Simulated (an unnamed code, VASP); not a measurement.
**AlO2 in VASP and in the unnamed code**

```
Al O
1.0
     1.30476    0.75330    6.17046
    -1.30476    0.75330    6.17046
     0.00000   -1.50660    6.17046
Al O
1 2
Direct
  0.00000 0.00000 0.00000
  0.60124 0.60124 0.60124
  0.39876 0.39876 0.39876
```

Change from the starting cell: species swapped into the VS2 type (R-3m, No. 166).

Alike in both runs: task relaxation of cell and atoms; functional PBE; k mesh 6 × 6 × 6; occupations gaussian, width 0.1 eV; no spin polarisation.

```csv
,VASP,unnamed code
version,VASP 6.6.1,unnamed code
potentials or method,"VASP PAW PBE potentials, release 64 (Al, O)","scalar-relativistic, plane waves, PAW"
plane-wave cutoff (eV),600,420
valence electrons in the cell,15,15
```

```csv
,VASP,unnamed code,unnamed code less VASP
"gap on the k mesh at the Fermi level, each at its own relaxed structure (eV)",none,none,-
relaxed volume (Å³/atom),9.85,9.87,+0.023
relaxed length of the cell vector where the two differ most in proportion (Å),4.351,4.358,+0.0069
```

A gap of «none» marks a metal or a gap that the smearing closes.

The k mesh is coarse, so the values compare programs but aren't converged. Noted on VASP's run: the volume moved by over 15 %.

How long it took:

|  | VASP | unnamed code |
| --- | --- | --- |
| wall time | not given | 24 s |
| run on | 1 core | 1 thread |
| processor | Intel Xeon Platinum 8259CL (Skylake/Cascade Lake) | Arm Neoverse V1 |
| launch command | `mpirun -np 1 vasp_std > vasp.out` | `dft run input.yaml --threads 1 --pin off --max-ram 2048MiB --backend cpu --events-out ev --progress --plain --runs-dir out` |

Each run was timed once on a host shared with other jobs, which can slow it. The unnamed code's time covers its whole relaxation, of 19 steps. The unnamed code was a development build.
